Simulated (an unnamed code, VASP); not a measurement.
AsP2 in VASP and in the unnamed code

```xyz
3
Lattice="-1.7765 1.7765 4.9208 1.7765 -1.7765 4.9208 1.7765 1.7765 -4.9208" Properties=species:S:1:pos:R:3 pbc="T T T"
P     0.0000    0.0000    5.9913
P     0.0000    0.0000    3.8503
As    0.0000    0.0000    0.0000
```

Alike in both runs: functional PBE; k mesh 6 × 6 × 6; occupations gaussian, width 0.1 eV; no spin polarisation.

The unnamed code relaxed the structure, and its values are those at the end. VASP's run is a single point on that final structure, the one shown.

|  | VASP | unnamed code |
| --- | --- | --- |
| version | VASP 6.6.1 | unnamed code |
| potentials or method | VASP PAW PBE potentials, release 64 (P, As) | scalar-relativistic, plane waves, PAW |
| plane-wave cutoff (eV) | 500 | 420 |
| valence electrons in the cell | 15 | 25 |

VASP gave:

* gap on the k mesh at the Fermi level (eV): none
* pressure (GPa): 0.0
* rms of the force components (eV/Å): 0.023

Q: What did the unnamed code give for the same quantities?

A: gap on the k mesh at the Fermi level (eV): none; pressure (GPa): 0.1; rms of the force components (eV/Å): 0.008.

A gap of «none» marks a metal or a gap that the smearing closes. VASP's potentials hold 15 valence electrons a cell and the unnamed code's 25, so a difference there can come from the potentials and not from the codes.

The k mesh is coarse, so the values compare programs but aren't converged.

Cost of the runs:

|  | VASP | unnamed code |
| --- | --- | --- |
| wall time | not given | 20 s |
| run on | 1 core | 1 thread |
| processor | Intel Xeon 6975P-C (Granite Rapids) | Intel Xeon 6975P-C (Granite Rapids) |
| launch command | `mpirun -np 1 vasp_std > vasp.out` | `dft run input.yaml --threads 1 --pin off --max-ram 2560MiB --backend cpu --events-out ev --progress --plain --runs-dir out` |

Each time is that of a single run on a host shared with other jobs, which can slow it. The unnamed code's time covers its whole relaxation, of 17 steps. The unnamed code was a development build. These times show the scale of the cost.
